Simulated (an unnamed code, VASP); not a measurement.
**One calculation of CdF2, two programs**

POSCAR

```
CdF2
1.0
    0.0404126652      2.6941776783      2.6941776783
    2.6941776783      0.0404126652      2.6941776783
    2.7345903434      2.7345903434     -0.0000000001
Cd F
1 2
Direct
    0.0000000000      0.0000000000      0.0000000000
    0.2483167406      0.2483167406      0.2516832594
    0.7516832594      0.7516832594      0.7483167406
```

File INCAR.step1:

```
PREC = Accurate
ENCUT = 520
ISMEAR = 0
SIGMA = 0.01
LREAL = False
LASPH = True
NELM = 80
NBANDS = 20
GGA = PE
ALGO = Normal
EDIFF = 1E-4
LWAVE = True
LCHARG = False
```

Contents of INCAR.step2:

```
PREC = Accurate
ENCUT = 520
EDIFF = 1E-6
ISMEAR = 0
SIGMA = 0.01
LREAL = False
LASPH = True
NELM = 80
ALGO = Normal
ISIF = 2
LWAVE = False
LCHARG = False
METAGGA = R2SCAN
LMIXTAU = True
NBANDS = 20
ISTART = 1
```

The input KPOINTS:

```
Automatic mesh
0
Gamma
  8 8 8
```

Input for the unnamed code:

```yaml
crystal:
  lattice:
    - [0.0404126652, 2.6941776783, 2.6941776783]
    - [2.6941776783, 0.0404126652, 2.6941776783]
    - [2.7345903434, 2.7345903434, -1.0e-10]
  atoms:
    - { symbol: Cd, position: [0.0, 0.0, 0.0] }
    - { symbol: F, position: [0.2483167406, 0.2483167406, 0.2516832594] }
    - { symbol: F, position: [0.7516832594, 0.7516832594, 0.7483167406] }
kpoints:
  mp_grid: { grid: [8, 8, 8] }
  band_path:
    path:
      - [0.0, 0.0, 0.0]
      - [0.5, 0.0, 0.5]
      - [0.625, 0.25, 0.625]
      - [0.375, 0.375, 0.75]
      - [0.5, 0.5, 0.5]
      - [0.5, 0.25, 0.75]
      - [0.25, 0.494792, -0.255208]
    npoints: 1
hamiltonian:
  xc: r2scan
scf:
  occupations: { method: fixed }
  n_extra_bands: 4
output:
  forces: true
  stress: true
  eigenvalues: true
```

Change from the starting cell: shear_xy strain +3.0%.

Alike in both runs: task single point; functional r2SCAN; k mesh 8 × 8 × 8; no spin polarisation.

|  | VASP | unnamed code |
| --- | --- | --- |
| version | VASP 6.6.1 | unnamed code |
| potentials or method | VASP PAW PBE potentials, release 64 (Cd, F) | plane waves, PAW |
| plane-wave cutoff (eV) | 520 | 500 |
| occupations | gaussian, width 0.01 eV | fixed |
| valence electrons in the cell | 26 | 34 |

The unnamed code gave:

* gap on the k mesh at the Fermi level (eV): 3.79
* pressure (GPa): 0.1
* traceless stress, the component that is largest in VASP (GPa): -0.72
* rms of the force components (eV/Å): 0.000

What did VASP give for the same quantities?

gap on the k mesh at the Fermi level (eV): 3.75; pressure (GPa): 1.1; traceless stress, the component that is largest in VASP (GPa): -0.83; rms of the force components (eV/Å): 0.006.

VASP's potentials were made for PBE, not for r2SCAN. Atom by atom the forces differ by 0.006 eV/Å (rms over components). VASP's potentials hold 26 valence electrons a cell and the unnamed code's 34, so a difference there can come from the potentials and not from the codes.

Run times:

|  | unnamed code | VASP |
| --- | --- | --- |
| wall time | 6.1 s | not given |
| run on | 2 threads | 1 core |
| processor | Arm Neoverse V1 | AMD EPYC 9R45 (Zen 5) |
| launch command | `dft run input.yaml --threads 2 --pin off --max-ram 2211MiB --backend cpu --events-out ev --progress --plain --runs-dir out` | `mpirun -np 1 vasp_std > vasp.out` |

Each run was timed once on a host shared with other jobs, which can slow it. A run may also have computed things that aren't shown. The unnamed code was a development build. These times show the scale of the cost.
